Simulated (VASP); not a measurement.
# Si2MoN4 in VASP: single point with revPBE+D3(BJ)

Aim: the single point of Si2MoN4 with revPBE+D3(BJ).

Program: VASP 6.6.1. These are calculated values, not measurements. Logs are shortened: lines on timing, memory, paths and dates and some standing lists are left out, and cuts for length are marked.

## (1) The cell of the first run

The cell holds a slab with vacuum, 7 atoms: a = 2.946 Å, b = 2.946 Å, c = 29.600 Å, α = 90.00°, β = 90.00°, γ = 120.00°.

## (2) Single point, revPBE+D3(BJ)

The input, INCAR:

```
SYSTEM = Si2MoN4
  PREC = Accurate
  ENCUT = 520
  EDIFF = 1E-6
  ISMEAR = 0
  SIGMA = 0.04
  LREAL = .FALSE.
  LASPH = .TRUE.
  NELM = 120
  ALGO = Normal
  ISIF = 2
  LWAVE = .FALSE.
  LCHARG = .FALSE.
  LDIPOL = .TRUE.
  IDIPOL = 3
  DIPOL = 0.5 0.5 0.620
  GGA = RE
  IVDW = 12
  NBANDS = 30
  GGA_COMPAT = .FALSE.
  NELMDL = -8
```

The input, KPOINTS:

```
regular mesh
0
G
  12 12 1
  0 0 0
```

The input, POSCAR:

```
Si2MoN4
1.0
    2.9461659275      0.0000000000      0.0000000000
   -1.4730829637      2.5514545370      0.0000000000
    0.0000000000      0.0000000000     29.6000000000
N Si Mo
4 2 1
Direct
    0.0000000000      0.0000000000      0.5034184274
    0.6666666667      0.3333333333      0.5783778070
    0.6666666667      0.3333333333      0.6611459399
    0.0000000000      0.0000000000      0.7366427918
    0.6666666667      0.3333333333      0.5194548978
    0.6666666667      0.3333333333      0.7199516631
    0.3333333333      0.6666666667      0.6197213682
```

Potentials or basis: VASP PAW PBE potentials, release 64 (N, Si, Mo_sv).

Run with:

```console
$ cat potpaw_PBE.64/N/POTCAR potpaw_PBE.64/Si/POTCAR potpaw_PBE.64/Mo_sv/POTCAR > POTCAR
$ mpirun -np 1 vasp_std > vasp.out
```

OUTCAR:

```text
SYSTEM = Si2MoN4
   PREC = Accurate
   ENCUT = 520
   EDIFF = 1E-6
   ISMEAR = 0
   LREAL = .FALSE.
   LASPH = .TRUE.
   NELM = 120
   ISIF = 2
   GGA = RE
   IVDW = 12
   NELMDL = -8
 IVDW          = 12

 ion  position               nearest neighbor table
   1  0.000  0.000  0.503-   5 1.77   5 1.77   5 1.77
   2  0.667  0.333  0.578-   5 1.74   7 2.10   7 2.10   7 2.10
   3  0.667  0.333  0.661-   6 1.74   7 2.10   7 2.10   7 2.10
   4  0.000  0.000  0.737-   6 1.77   6 1.77   6 1.77
   5  0.667  0.333  0.519-   2 1.74   1 1.77   1 1.77   1 1.77
   6  0.667  0.333  0.720-   3 1.74   4 1.77   4 1.77   4 1.77
   7  0.333  0.667  0.620-   2 2.10   2 2.10   2 2.10   3 2.10   3 2.10   3 2.10

  LATTYP: Found a hexagonal cell.
 ALAT       =     2.9461659275
 C/A-ratio  =    10.0469561893

  Lattice vectors:

 A1 = (   2.9461659275,   0.0000000000,   0.0000000000)
 A2 = (  -1.4730829637,   2.5514545370,   0.0000000000)
 A3 = (   0.0000000000,   0.0000000000,  29.6000000000)

Analysis of symmetry for initial positions (statically):
=====================================================================
 Subroutine PRICEL returns:
 Original cell was already a primitive cell.

 Routine SETGRP: Setting up the symmetry group for a
 hexagonal supercell.

 Subroutine GETGRP returns: Found  6 space group operations
 (whereof  6 operations were pure point group operations)
 out of a pool of 24 trial point group operations.

The static configuration has the point symmetry C_3v.

Analysis of symmetry for dynamics (positions and initial velocities):
=====================================================================
 Subroutine PRICEL returns:
 Original cell was already a primitive cell.

 Routine SETGRP: Setting up the symmetry group for a
 hexagonal supercell.

 Subroutine GETGRP returns: Found  6 space group operations
 (whereof  6 operations were pure point group operations)
 out of a pool of 24 trial point group operations.

The dynamic configuration has the point symmetry C_3v.

 Subroutine INISYM returns: Found  6 space group operations
 (whereof  6 operations are pure point group operations),
 and found     1 'primitive' translations

----------------------------------------------------------------------------------------

                                     Primitive cell

  volume of cell :     222.5034

  direct lattice vectors                    reciprocal lattice vectors
     2.946165928  0.000000000  0.000000000     0.339424196  0.195966651  0.000000000
    -1.473082964  2.551454537  0.000000000     0.000000000  0.391933301  0.000000000
     0.000000000  0.000000000 29.600000000     0.000000000  0.000000000  0.033783784

  length of vectors
     2.946165928  2.946165927 29.600000000     0.391933301  0.391933301  0.033783784

  position of ions in fractional coordinates (direct lattice)
     0.000000000  0.000000000  0.503418427
     0.666666667  0.333333333  0.578377807
     0.666666667  0.333333333  0.661145940
     0.000000000  0.000000000  0.736642792
     0.666666667  0.333333333  0.519454898
     0.666666667  0.333333333  0.719951663
     0.333333333  0.666666667  0.619721368

  ion indices of the primitive-cell ions
   primitive index   ion index
                 1           1
                 2           2
                 3           3
                 4           4
                 5           5
                 6           6
                 7           7

----------------------------------------------------------------------------------------

 KPOINTS: regular mesh

Automatic generation of k-mesh.
 Grid dimensions read from file:
 generate k-points for:   12   12    1

 Generating k-lattice:

  Cartesian coordinates                     Fractional coordinates (reciprocal lattice)
     0.028285350  0.016330554  0.000000000     0.083333333  0.000000000  0.000000000
     0.000000000  0.032661108  0.000000000     0.000000000  0.083333333  0.000000000
     0.000000000  0.000000000  0.033783784     0.000000000  0.000000000  1.000000000

  Length of vectors
     0.032661108  0.032661108  0.033783784

  Shift w.r.t. Gamma in fractional coordinates (k-lattice)
     0.000000000  0.000000000  0.000000000

 Subroutine IBZKPT returns following result:
 ===========================================

 Found     19 irreducible k-points:

 Following reciprocal coordinates:
            Coordinates               Weight
  0.000000  0.000000  0.000000      1.000000
  0.083333  0.000000  0.000000      6.000000
  0.166667  0.000000  0.000000      6.000000
  0.250000 -0.000000  0.000000      6.000000
  0.333333 -0.000000  0.000000      6.000000
  0.416667  0.000000  0.000000      6.000000
[... 11 lines left out ...]
  0.333333  0.250000  0.000000     12.000000
  0.333333  0.333333  0.000000      2.000000
   k-points           NKPTS =     19   k-points in BZ     NKDIM =     19   number of bands    NBANDS=     30
   number of dos      NEDOS =    301   number of ions     NIONS =      7
   total plane-waves  NPLWV = 129024
   dimension x,y,z NGX =    24 NGY =   24 NGZ =  224
   dimension x,y,z NGXF=    48 NGYF=   48 NGZF=  448
   ions per type =               4   2   1
   NGX,Y,Z   is equivalent  to a cutoff of  13.54, 13.54, 12.58 a.u.
   NGXF,Y,Z  is equivalent  to a cutoff of  27.09, 27.09, 25.16 a.u.
 SYSTEM =  Si2MoN4
   PREC   = accura    normal or accurate (medium, high low for compatibility)
   ISTART =      0    job   : 0-new  1-cont  2-samecut
   ICHARG =      2    charge: 1-file 2-atom 10-const
   ISPIN  =      1    spin polarized calculation?
   LNONCOLLINEAR =      F non collinear calculations
   LSORBIT =      F    spin-orbit coupling
   LASPH  =      T    aspherical Exc in radial PAW
   ENCUT  =  520.0 eV  38.22 Ry    6.18 a.u.   5.48  5.48 55.04*2*pi/ulx,y,z
   NELM   =    120;   NELMIN=  2; NELMDL= -8     # of ELM steps
   EDIFF  = 0.1E-05   stopping-criterion for ELM
   LREAL  =      F    real-space projection
   EDIFFG = 0.1E-04   stopping-criterion for IOM
   NSW    =      0    number of steps for IOM
   IBRION =     -1    ionic relax: 0-MD 1-quasi-New 2-CG
   NFREE  =      0    steps in history (QN), initial steepest desc. (CG)
   ISIF   =      2    stress and relaxation
   ISYM   =      2    0-nonsym 1-usesym 2-fastsym
   POTIM  = 0.5000    time-step for ionic-motion
   TEBEG  =    0.0;   TEEND  =   0.0 temperature during run
   PSTRESS=    0.0 pullay stress
   NELECT =      42.0000    total number of electrons
   NUPDOWN=      -1.0000    fix difference up-down
   EMIN   =  10.00;   EMAX   =-10.00  energy-range for DOS
   EFERMI =   0.00;   METHOD = LEGACY
   ISMEAR =     0;   SIGMA  =   0.04  broadening in eV -4-tet -1-fermi 0-gaus
   EFERMI_NEDOS =   21; number of points for ismear=-14 and -15
   IALGO  =     38    algorithm
   IMIX   =      4    mixing-type and parameters
     AMIX     =   0.40;   BMIX     =  1.00
     AMIX_MAG =   1.60;   BMIX_MAG =  1.00
  volume/ion in A,a.u.               =      31.79       214.50
  Fermi-wavevector in a.u.,A,eV,Ry     =   0.939101  1.774644 11.999126  0.881911
  Thomas-Fermi vector in A             =   2.066379
   LORBIT       =      0    0 simple, 1 ext, 2 COOP (PROOUT), +10 PAW based schemes
   GGA     = RE    functional components
   LHFCALC =     F    Hartree Fock is set to
   AEXX    =    0.0000 exact exchange contribution
   IVDW    =    12    specifies the selected vdW correction
   LEPSILON=     F    determine dielectric tensor
   LRPA    =     F    only Hartree local field effects (RPA)
 non-spin polarized calculation
 Gauss-broadening in eV      SIGMA  =   0.04
  energy-cutoff  :      520.00
  volume of cell :      222.50
 maximum number of plane-waves:      6095
 NGX is ok and might be reduce to    24
   NGX = 11   NGY = 11   NGZ =111

 dipolmoment           0.000000      0.000000     -0.000002 electrons x Angstroem

 number of electron      42.0000004 magnetization

 dipolmoment           0.000000      0.000000      0.008181 electrons x Angstroem

 Free energy of the ion-electron system (eV)
  ---------------------------------------------------
  ext. energy  EPLUGINS =         0.00000000
  ---------------------------------------------------
  free energy    TOTEN  =       -59.26013453 eV

  energy without entropy =      -59.26013453  energy(sigma->0) =      -59.26013453

 E-fermi :  -0.1362     XC(G=0):  -4.1476

 val. band max:       -0.5037504968   @ k =   0.0000   0.0000   0.0000
 cond. band min:       0.8527193865   @ k =   0.3333   0.3333   0.0000
 fundamental gap:      1.3564698833
 Fermi energy:        -0.1361906488

 k-point     1 :       0.0000    0.0000    0.0000
  band No.  band energies     occupation
      1     -62.0613      2.00000
      2     -36.1519      2.00000
      3     -35.8206      2.00000
      4     -35.8206      2.00000
      5     -19.2651      2.00000
      6     -19.0925      2.00000
[... 22 lines left out ...]
     29       4.3548      0.00000
     30       4.6548      0.00000

 k-point     2 :       0.0833    0.0000    0.0000
  band No.  band energies     occupation
      1     -62.0546      2.00000
      2     -36.1407      2.00000
      3     -35.8773      2.00000
      4     -35.8328      2.00000
      5     -19.1561      2.00000
      6     -18.9871      2.00000
[... 22 lines left out ...]
     29       4.5446      0.00000
     30       4.8223      0.00000

 k-point     3 :       0.1667    0.0000    0.0000
  band No.  band energies     occupation
      1     -62.0362      2.00000
      2     -36.1098      2.00000
      3     -36.0298      2.00000
      4     -35.8659      2.00000
      5     -18.8381      2.00000
      6     -18.6788      2.00000
[... 517 lines left out ...]
     29       6.6977      0.00000
     30       7.8792      0.00000

 k-point    19 :       0.3333    0.3333    0.0000
  band No.  band energies     occupation
      1     -61.9472      2.00000
      2     -36.4373      2.00000
      3     -36.3213      2.00000
      4     -35.9598      2.00000
      5     -16.3959      2.00000
      6     -16.2464      2.00000
[... 22 lines left out ...]
     29       6.5061      0.00000
     30       8.7541      0.00000

------------------------ aborting loop because EDIFF is reached ----------------------------------------

 vacuum level on the upper side and lower side of the slab       (xc-potential included)         0.014        -0.182

 Edisp (eV)   -3.63556

 E8    (eV) :    -2.4259

  FORCE on cell =-STRESS in cart. coord.  units (eV):
  Direction    XX          YY          ZZ          XY          YZ          ZX
  --------------------------------------------------------------------------------------
  -------------------------------------------------------------------------------------
  Total      -6.04503    -6.04503     0.09096    -0.00000    -0.00000    -0.00000
  in kB     -43.52839   -43.52839     0.65495    -0.00000    -0.00000    -0.00000
  external pressure =      -28.80 kB  Pullay stress =        0.00 kB

 VOLUME and BASIS-vectors are now :
 -----------------------------------------------------------------------------
  energy-cutoff  :      520.00
  volume of cell :      222.50
      direct lattice vectors                 reciprocal lattice vectors
     2.946165928  0.000000000  0.000000000     0.339424196  0.195966651  0.000000000
    -1.473082964  2.551454537  0.000000000     0.000000000  0.391933301  0.000000000
     0.000000000  0.000000000 29.600000000     0.000000000  0.000000000  0.033783784

 POSITION                                       TOTAL-FORCE (eV/Angst)
 -----------------------------------------------------------------------------------
      0.00000      0.00000     14.90119        -0.000000      0.000000     -0.265122
      1.47308      0.85048     17.11998        -0.000000     -0.000000     -0.196789
      1.47308      0.85048     19.56992        -0.000000      0.000000      0.090683
      0.00000      0.00000     21.80463        -0.000000      0.000000     -0.027094
      1.47308      0.85048     15.37586        -0.000000      0.000000      0.347209
      1.47308      0.85048     21.31057        -0.000000     -0.000000      0.009048
     -0.00000      1.70097     18.34375         0.000000     -0.000000      0.042065
 -----------------------------------------------------------------------------------
    total drift:                                0.000000     -0.000000      0.000618

  FREE ENERGIE OF THE ION-ELECTRON SYSTEM (eV)
  ---------------------------------------------------
  free  energy   TOTEN  =       -62.8956989631 eV

  energy  without entropy=      -62.8956989631  energy(sigma->0) =      -62.89569896

 vacuum level on the upper side and lower side of the slab         4.509         4.311
```

Wall time 3.6 min (1 thread of Intel Xeon (Emerald Rapids), shared host); peak memory 0.42 GiB.

Results:

```
Free energy                : -62.8957 eV
Largest force              : 0.347 eV/Å
Band gap on the k mesh     : 1.36 eV (least direct gap 1.85 eV)
Dispersion energy per atom : -0.519 eV
```

Forces in eV/Å, atoms in the order of the input:
```
N    0.000  0.000 -0.265
N    0.000  0.000 -0.197
N    0.000  0.000  0.091
N    0.000  0.000 -0.027
Si   0.000  0.000  0.347
Si   0.000  0.000  0.009
Mo   0.000  0.000  0.042
```

Levels at points of the mesh, in eV from the valence-band top:
| k point | band 18 | band 19 | band 20 | band 21 | band 22 | band 23 | band 24 | band 25 |
| --- | --- | --- | --- | --- | --- | --- | --- | --- |
| (0.00, 0.00, 0.00) | -2.79 | -2.79 | -2.33 | 0.00 | 2.67 | 2.67 | 2.88 | 2.88 |
| (0.50, 0.00, 0.00) | -2.76 | -2.21 | -1.94 | -1.09 | 2.25 | 2.69 | 2.77 | 3.10 |

Caveat: the PAW data sets were made with another functional, which shifts forces and pressure a little.
